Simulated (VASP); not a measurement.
Write the native input for VASP 6.6.1 that does the following.

```
Task                   : single point
Functional             : LDA
Potentials or basis    : VASP PAW LDA potentials, release 64 (Mn_pv, O)
Cutoff                 : 520 eV
k mesh                 : 7 × 7 × 6
Occupations            : gaussian, width 0.05 eV
Spin                   : no spin polarisation
Hubbard terms          : Mn d U = 2.0 eV
Dipole correction      : no
Further INCAR settings : ALGO = Normal; EDIFF = 1e-07; NBANDS = 20
```

The structure of MnO2 lies in POSCAR:

```
MnO2
1.0
    2.4302502300     -1.4897917300      0.0000000000
    2.4302502300      1.4897917300      0.0000000000
   -0.0023926100      0.0000000000      3.4271624400
Mn O
1 2
Direct
    0.0000000000      0.0000000000      0.0000000000
    0.6879000000      0.6879000000      0.2889000000
    0.3121000000      0.3121000000      0.7111000000
```

One way to write it, as run:

INCAR

```
SYSTEM = MnO2
  PREC = Accurate
  ENCUT = 520
  EDIFF = 1E-7
  ISMEAR = 0
  SIGMA = 0.05
  LREAL = .False.
  LASPH = .True.
  NELM = 150
  ALGO = Normal
  ISIF = 2
  LWAVE = .False.
  LCHARG = .True.
  LMAXMIX = 4
  LDAU = .True.
  LDAUTYPE = 2
  LDAUL = 2 -1
  LDAUU = 2 0
  LDAUJ = 0 0
  LDAUPRINT = 1
  GGA = CA
  LELF = .True.
  LVHAR = .True.
  NBANDS = 20
```

KPOINTS

```
Automatic mesh
0
Gamma
  7 7 6
  0 0 0
```

Potentials or basis: VASP PAW LDA potentials, release 64 (Mn_pv, O).

Run with:

```sh
$ cat potpaw_LDA.64/Mn_pv/POTCAR potpaw_LDA.64/O/POTCAR > POTCAR
$ mpirun -np 1 vasp_std > vasp.out
```

Results of the run:

```json
{
 "Pressure": "-8.1 GPa",
 "Largest force": "3.206 eV/Å"
}
```

Caveat: an odd number of electrons without spin polarisation forces a metal; a magnetic or distorted state may lie lower; the run has no spin polarisation; U without spin polarisation on a metal has little footing.

Run time: 68 s on 1 thread of AMD EPYC 7R43 64-Core Processor (Zen 3), with other jobs on the host, peak memory 0.12 GiB.
